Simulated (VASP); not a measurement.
Input of a VASP 6.6.1 run:

File INCAR:

```
SYSTEM = Zr3Ti2C5
  PREC = Accurate
  ENCUT = 520
  EDIFF = 1E-6
  ISMEAR = 0
  SIGMA = 0.2
  LREAL = .False.
  LASPH = .True.
  NELM = 60
  ALGO = Normal
  ISIF = 2
  LWAVE = .False.
  LCHARG = .False.
  GGA = PE
  NBANDS = 51
```

KPOINTS

```
Automatic mesh
0
Gamma
  8 8 8
  0 0 0
```

Contents of POSCAR:

```
Zr3Ti2C5
1.0
   -1.6182530104      2.8028964335      0.0000000000
   -3.2365060208      0.0000000000      0.0000000000
   -1.6182530104      0.9342988112     13.1385393287
Zr Ti C
3 2 5
Direct
    0.2983198792      0.2983198792      0.1050403623
    0.7016801208      0.7016801208      0.8949596377
    0.5000000000      0.5000000000      0.5000000000
    0.1008387559      0.1008387559      0.6974837324
    0.8991612441      0.8991612441      0.3025162676
    0.5966925026      0.5966925026      0.2099224922
    0.0000000000      0.0000000000      0.0000000000
    0.4033074974      0.4033074974      0.7900775078
    0.7983649756      0.7983649756      0.6049050733
    0.2016350244      0.2016350244      0.3950949267
```

Potentials or basis: VASP PAW PBE potentials, release 64 (Zr_sv, Ti_sv, C).

Command:

```bash
$ cat potpaw_PBE.64/Zr_sv/POTCAR potpaw_PBE.64/Ti_sv/POTCAR potpaw_PBE.64/C/POTCAR > POTCAR
$ mpirun -np 1 vasp_std > vasp.out
```

**Question.** Predict the largest force.

**Answer.** 0.011 eV/Å.

**Question.** What does it give for the pressure?

**Answer.** 0.3 GPa.

Forces on the atoms (eV/Å):
```
Zr   0.000  0.000 -0.001
Zr   0.000  0.000  0.001
Zr   0.000  0.000  0.000
Ti   0.000  0.000 -0.006
Ti   0.000  0.000  0.006
C    0.000  0.000  0.005
C    0.000  0.000  0.000
C    0.000  0.000 -0.005
C    0.000  0.000  0.011
C    0.000  0.000 -0.011
```

The PBE single point behind this (10 atoms in its input) took 8.1 min on one MPI rank of Intel Xeon 8259CL. The host was shared with other jobs.
